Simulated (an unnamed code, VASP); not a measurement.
## HgTe in VASP and in the unnamed code

Contents of INCAR:

```
ALGO = Normal ; EDIFF = 1E-7
EDIFFG = -0.01 ; ENCUT = 600
GGA = PE ; IBRION = 2
ISIF = 3 ; ISMEAR = 0
IVDW = 12 ; LASPH = True
LCHARG = False ; LREAL = False
LWAVE = False ; NELM = 100
NSW = 80 ; PREC = Accurate
SIGMA = 0.05
```

KPOINTS

```
k-points
0
Gamma
  8 8 4
```

Contents of POSCAR:

```
HgTe
1.0
    4.6629258666      0.0000000000      0.0000000000
   -2.3314629333      4.0382122564      0.0000000000
    0.0000000000      0.0000000000     10.4080035000
Hg Te
3 3
Direct
    0.6883191700      0.6883191700      0.0000000000
    0.3116808300      0.0000000000      0.6666666700
    0.0000000000      0.3116808300      0.3333333300
    0.5137172000      0.5137172000      0.5000000000
    0.4862828000      0.0000000000      0.1666666700
    0.0000000000      0.4862828000      0.8333333300
```

Input for the unnamed code:

```yaml
crystal:
  lattice:
    - [4.6629258666, 0.0, 0.0]
    - [-2.3314629333, 4.0382122564, 0.0]
    - [0.0, 0.0, 10.4080035]
  atoms:
    - { symbol: Hg, position: [0.68831917, 0.68831917, 0.0] }
    - { symbol: Hg, position: [0.31168083, 0.0, 0.66666667] }
    - { symbol: Hg, position: [0.0, 0.31168083, 0.33333333] }
    - { symbol: Te, position: [0.5137172, 0.5137172, 0.5] }
    - { symbol: Te, position: [0.4862828, 0.0, 0.16666667] }
    - { symbol: Te, position: [0.0, 0.4862828, 0.83333333] }
basis:
  ecutwfc: 420
  ecutrho_ratio: 4
kpoints:
  mp_grid: { grid: [8, 8, 4] }
hamiltonian:
  xc: pbe
  dispersion: d3bj
scf:
  occupations: { method: gaussian, width: 0.05 }
output:
  forces: true
  stress: true
  eigenvalues: true
relax:
  f_tol: 0.01
  max_steps: 60
  cell: { stress_tol: 0.04 }
```

Alike in both runs: task relaxation of cell and atoms; functional PBE; dispersion D3(BJ); k mesh 8 × 8 × 4; occupations gaussian, width 0.05 eV; no spin polarisation.

|  | VASP | unnamed code |
| --- | --- | --- |
| version | VASP 6.6.1 | unnamed code |
| potentials or method | VASP PAW PBE potentials, release 64 (Hg, Te), cutoff 600 eV | scalar-relativistic, plane waves, PAW |
| valence electrons in the cell | 54 | 108 |

The unnamed code gave:

| Property | Result |
| --- | --- |
| gap on the k mesh at the Fermi level, each at its own relaxed structure (eV) | 0.43 |
| relaxed volume (Å³/atom) | 30.25 |
| relaxed cell length with the largest relative difference (Å) | 4.521 |

Task: Which values does VASP return?

Result: gap on the k mesh at the Fermi level, each at its own relaxed structure (eV): 0.39; relaxed volume (Å³/atom): 30.37; relaxed cell length with the largest relative difference (Å): 4.528.

VASP's potentials hold 54 valence electrons a cell and the unnamed code's 108, so a difference there can come from the potentials and not from the codes.

Neither program's run includes spin-orbit coupling.

Run times:

- unnamed code: 38 s of wall time on 4 threads of an Intel Xeon Platinum 8559C (Emerald Rapids), started by `dft run input.yaml --threads 4 --pin off --max-ram 10240MiB --backend cpu --events-out ev --progress --plain --runs-dir out`.

Each run was timed once on a host shared with other jobs, which can slow it. The unnamed code's time covers its whole relaxation, of 6 steps. The unnamed code was a development build. These times show the scale of the cost.
